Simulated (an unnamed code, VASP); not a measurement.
# Two plane-wave programs on ZnSe

```xyz
2
Lattice="-0.0239 2.8210 2.8449 2.8210 -0.0239 2.8449 2.7972 2.7972 0.0000" Properties=species:S:1:pos:R:3 pbc="T T T"
Zn    0.0000    0.0000   -0.0076
Se    1.3986    1.3986    1.4301
```

Change from the starting cell: strained cell.

Alike in both runs: task relaxation of the atoms; functional PBEsol; k mesh 8 × 8 × 8; occupations gaussian, width 0.02 eV; no spin polarisation.

```csv
,VASP,unnamed code
version,VASP 6.6.1,unnamed code
potentials or method,"VASP PAW PBE potentials, release 64 (Zn, Se)","scalar-relativistic, plane waves, PAW"
plane-wave cutoff (eV),450,600
valence electrons in the cell,18,28
```

The unnamed code gave:

| Property | Result |
| --- | --- |
| gap on the k mesh at the Fermi level, each at its own relaxed structure (eV) | 1.12 |

Q: Estimate VASP's values.

A: gap on the k mesh at the Fermi level, each at its own relaxed structure (eV): 1.13.

VASP's potentials were made for PBE, not for PBEsol, and the unnamed code warns of the same on its side. VASP's potentials hold 18 valence electrons a cell and the unnamed code's 28, so a difference there can come from the potentials and not from the codes. The unnamed code's warnings: stress scf threshold loose.

Time and hardware:

- unnamed code: 14 s of wall time on 4 threads of an AMD EPYC 7R43 (Zen 3), started by `dft run input.yaml --threads 4 --pin off --max-ram 10240MiB --backend cpu --events-out ev --progress --plain --runs-dir out`.

Each run was timed once on a host shared with other jobs, which can slow it. The unnamed code's time covers its whole relaxation, of 3 steps. The unnamed code was a development build. These times show the scale of the cost.
